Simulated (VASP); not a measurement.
Al2Ag3: single point with PBE

The system is Al2Ag3, a slab with vacuum.

```xyz
5
Lattice="2.9264 0.0000 0.0000 -1.4632 2.5343 0.0000 0.0000 0.0000 23.8552" Properties=species:S:1:pos:R:3 pbc="T T T"
Ag    1.4632    0.8448    7.5000
Ag    1.4632    0.8448   11.9824
Ag    1.4632    0.8448   16.4451
Al    0.0000    0.0000    9.7138
Al    0.0000    0.0000   14.2496
```

```json
{"Program": "VASP 6.6.1", "Task": "single point", "Functional": "PBE", "Potentials or basis": "VASP PAW PBE potentials, release 64 (Ag, Al)", "Cutoff": "400 eV", "k mesh": "10 × 10 × 1", "Occupations": "fermi-dirac, width 0.05 eV", "Spin": "no spin polarisation", "Dipole correction": "yes", "Further INCAR settings": "ALGO = Normal; EDIFF = 1e-06; NBANDS = 28; NELMDL = -8"}
```

* Largest force: 0.042 eV/Å
* Band gap on the k mesh: zero (an odd number of electrons rules out a gap without spin polarisation)

Forces in eV/Å, atoms in the order of the input:
```
Ag   0.000  0.000  0.041
Ag   0.000  0.000  0.001
Ag   0.000  0.000  0.006
Al   0.000  0.000 -0.042
Al   0.000  0.000 -0.006
```

Levels at points of the mesh, in eV from the Fermi level:
```csv
k point,band 18,band 19,band 20,band 21,band 22,band 23
"(0.00, 0.00, 0.00)",-3.90,-3.90,-1.78,-0.86,2.36,4.07
"(0.50, 0.00, 0.00)",-1.84,-1.81,-0.43,1.58,1.81,2.50
```

Wall time 63 s on 1 thread of Intel Xeon 8481C, with other jobs on the host, peak memory 0.24 GiB.
